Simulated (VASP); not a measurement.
Wanted: the native input for a VASP 6.6.1 run.

* Task: relaxation of cell and atoms
* Functional: LDA
* Potentials or basis: VASP PAW LDA potentials, release 64 (Ca_sv)
* Cutoff: 500 eV
* k mesh: 8 × 8 × 8
* Occupations: fermi-dirac, width 0.05 eV
* Spin: no spin polarisation
* Dipole correction: no
* Further INCAR settings: ALGO = Normal; EDIFF = 1e-07; IBRION = 2; EDIFFG = -0.02; NSW = 80; ISIF = 3

The structure of Ca lies in POSCAR:

```
Ca
1.0
    0.0000000000      2.7942000000      2.7942000000
    2.7942000000      0.0000000000      2.7942000000
    2.7942000000      2.7942000000      0.0000000000
Ca
1
Direct
    0.0000000000      0.0000000000      0.0000000000
```

One way to write it, as run:

INCAR

```
PREC     = Accurate       # precision mode
ENCUT    = 500            # plane-wave cutoff, eV
EDIFF    = 1E-7           # SCF threshold, eV
ISMEAR   = -1             # smearing method
SIGMA    = 0.05           # smearing width, eV
LREAL    = F              # projectors in reciprocal space
LASPH    = T              # aspherical terms in the spheres
NELM     = 120            # most SCF steps
ALGO     = Normal         # electronic algorithm
ISIF     = 3              # what is computed and relaxed
LWAVE    = F              # write WAVECAR
LCHARG   = F              # write CHGCAR
IBRION   = 2              # ionic algorithm
NSW      = 80             # ionic steps
EDIFFG   = -0.02          # ionic threshold
GGA_COMPAT= F            
NELMIN   = 4
```

KPOINTS

```
regular mesh
0
Gamma
  8 8 8
```

Potentials or basis: VASP PAW LDA potentials, release 64 (Ca_sv).

Launch:

```console
$ cat potpaw_LDA.64/Ca_sv/POTCAR > POTCAR
$ mpirun -np 1 vasp_std > vasp.out
```

Results of the run:

```
Relaxed volume                        : 37.96 Å³/atom
Relaxed cell                          : a = 3.772 Å, b = 3.772 Å, c = 3.772 Å, α = 60.00°, β = 60.00°, γ = 60.00°
Space group after relaxing (to 0.1 Å) : Fm-3m (No. 225)
Energy gained by relaxing             : 41.7 meV/atom
Ionic steps                           : 4
Pressure after relaxing               : 0.0 GPa
Band gap on the k mesh                : zero (bands 5 and 6 overlap by 0.13 eV)
```

Wall time 41 s on 1 thread of Intel Xeon 8481C, on a shared host, peak memory 0.16 GiB.
